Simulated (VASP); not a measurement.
Set up this calculation in VASP 6.6.1, as the native input.

* Task: relaxation of volume and atoms at fixed shape
* Functional: PBEsol
* Potentials or basis: VASP PAW PBE potentials, release 64 (Ba_sv, Zr_sv, Hf_pv, O)
* Cutoff: 700 eV
* k mesh: 1 × 1 × 1, shifted
* Occupations: fermi-dirac, width 0.05 eV
* Spin: no spin polarisation
* Dipole correction: no
* Further INCAR settings: LREAL = Auto; ALGO = Normal; EDIFF = 1e-07; ISYM = -1; IBRION = 2; EDIFFG = -0.03; NSW = 100; ISIF = 8

The structure of Ba4Hf3ZrO12 lies in POSCAR:

```
Ba4Hf3ZrO12
1.0
    8.3268810000      0.0000000000      0.0000000000
    0.0000000000      8.3268810000      0.0000000000
    0.0000000000      0.0000000000      8.3268810000
Ba Zr Hf O
8 2 6 24
Direct
    0.9966200000      0.9980560000      0.0017380000
    0.9995990000      0.0010240000      0.5023780000
    0.9951940000      0.5018750000      0.9983970000
    0.0016090000      0.4954580000      0.4951120000
    0.4988450000      0.0044700000      0.9988140000
    0.5003320000      0.0014990000      0.4987150000
    0.4971730000      0.5016520000      0.9983010000
    0.4998590000      0.4945070000      0.5010550000
    0.2491250000      0.2509710000      0.2496580000
    0.2512960000      0.2470060000      0.7500440000
    0.2515140000      0.7511900000      0.2479450000
    0.2530560000      0.7523340000      0.7498460000
    0.7529370000      0.2475440000      0.2508260000
    0.7489320000      0.2536340000      0.7529910000
    0.7510170000      0.7531410000      0.2493090000
    0.7533930000      0.7470650000      0.7513380000
    0.2494850000      0.2494160000      0.9999320000
    0.2482930000      0.2500420000      0.5000960000
    0.2478730000      0.7510040000      0.0009290000
    0.2497230000      0.7521240000      0.4974780000
    0.7468700000      0.2520180000      0.0017270000
    0.7499850000      0.2487820000      0.4977270000
    0.7504220000      0.7510100000      0.0039620000
    0.7527250000      0.7450240000      0.5008430000
    0.0054690000      0.2494230000      0.2501360000
    0.9996090000      0.2507800000      0.7518190000
    0.9992780000      0.7501230000      0.2488560000
    0.0027070000      0.7495300000      0.7522430000
    0.5008910000      0.2465510000      0.2478060000
    0.5002050000      0.2511490000      0.7493650000
    0.4961800000      0.7490580000      0.2500350000
    0.4981150000      0.7485550000      0.7488580000
    0.2490360000      0.0013070000      0.2489980000
    0.2522810000      0.9981550000      0.7509460000
    0.2517250000      0.5019340000      0.2531650000
    0.2478490000      0.4986260000      0.7505030000
    0.7564240000      0.9969650000      0.2472990000
    0.7529910000      0.9990970000      0.7522910000
    0.7489050000      0.5037140000      0.2471330000
    0.7524080000      0.4984860000      0.7499110000
```

The input as run:

INCAR

```
SYSTEM = Ba4Hf3ZrO12
PREC = Accurate ; ENCUT = 700
EDIFF = 1E-7 ; ISMEAR = -1
SIGMA = 0.05 ; LREAL = Auto
LASPH = .TRUE. ; NELM = 120
ALGO = Normal ; ISIF = 8
LWAVE = .FALSE. ; LCHARG = .FALSE.
GGA = PS ; IBRION = 2
NSW = 100 ; EDIFFG = -0.03
ISYM = -1 ; GGA_COMPAT = .FALSE.
NELMIN = 4
```

KPOINTS

```
explicit points
1
Reciprocal
  0.25000000   0.25000000   0.25000000 1
```

Potentials or basis: VASP PAW PBE potentials, release 64 (Ba_sv, Zr_sv, Hf_pv, O).

The run is started by

```sh
$ cat potpaw_PBE.64/Ba_sv/POTCAR potpaw_PBE.64/Zr_sv/POTCAR potpaw_PBE.64/Hf_pv/POTCAR potpaw_PBE.64/O/POTCAR > POTCAR
$ mpirun -np 1 vasp_std > vasp.out
```

It gave:

```yaml
Relaxed_volume: 14.42 Å³/atom
Relaxed_cell: a = 8.324 Å, b = 8.324 Å, c = 8.324 Å, α = 90.00°, β = 90.00°, γ = 90.00°
Space_group_after_relaxing_to_0.1_Å: P4/mmm (No. 123)
Energy_gained_by_relaxing: 7.0 meV/atom
Ionic_steps: 14
Pressure_after_relaxing: 0.0 GPa
Largest_force_after_relaxing: 0.030 eV/Å
Band_gap_on_the_k_mesh: 4.19 eV
```

Caveat: the PAW data sets were made with another functional, which shifts forces and pressure a little; spin-orbit coupling is left out, which moves the levels of the heavy elements; a shifted mesh leaves out Γ, where band edges can lie.

Wall time 95 min on 1 thread of Intel(R) Xeon(R) Platinum 8259CL CPU @ 2.50GHz (Skylake/Cascade Lake), with other jobs on the host, peak memory 0.95 GiB.
